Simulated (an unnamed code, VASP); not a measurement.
**NbRu3 in VASP and in the unnamed code**

```
Nb Ru
1.0
     3.88000   -0.01940   -0.01940
    -0.01940    3.88000   -0.01940
    -0.01940   -0.01940    3.88000
Nb Ru
1 3
Cartesian
  0.0000 0.0000 0.0000
  -0.0194 1.9303 1.9303
  1.9303 -0.0194 1.9303
  1.9303 1.9303 -0.0194
```

Change from the starting cell: equal xy, yz and zx shear strains of -1 %, crystal datasets.

Alike in both runs: task electric field gradients; functional LDA; k mesh 9 × 9 × 9; occupations fermi-dirac, width 0.05 eV; no spin polarisation.

|  | VASP | unnamed code |
| --- | --- | --- |
| version | VASP 6.6.1 | unnamed code |
| potentials or method | VASP PAW LDA potentials, release 64 (Nb_sv, Ru_pv), cutoff 520 eV | all-electron PAW with datasets made for the crystal, scalar-relativistic |

VASP gave:

- pressure (GPa): -10.9
- traceless stress, the component that is largest in VASP (GPa): 1.56
- size of Vzz on the site where it differs most (V/Å²): 13.7

Problem. Estimate the unnamed code's values.

Solution. Pressure (GPa): -11.3; traceless stress, the component that is largest in VASP (GPa): 1.56; size of Vzz on the site where it differs most (V/Å²): 8.0.

LDA's correlation is that of Perdew and Zunger in VASP and of Perdew and Wang (1992) in the unnamed code. The unnamed code ran all-electron here, and VASP with PAW potentials.

Run times:

|  | VASP | unnamed code |
| --- | --- | --- |
| wall time | not given | 52 s |
| run on | 1 core | 1 thread |
| processor | Intel Xeon 6975P-C (Granite Rapids) | Arm Neoverse V1 |
| launch command | `mpirun -np 1 vasp_std > vasp.out` | `dft run input.yaml --threads 1 --pin off --max-ram 4096MiB --backend cpu --events-out ev --progress --plain --runs-dir out` |

Each run was timed once on a host shared with other jobs, which can slow it. A time includes anything else that the run computed. The unnamed code was a development build. These times show the scale of the cost.
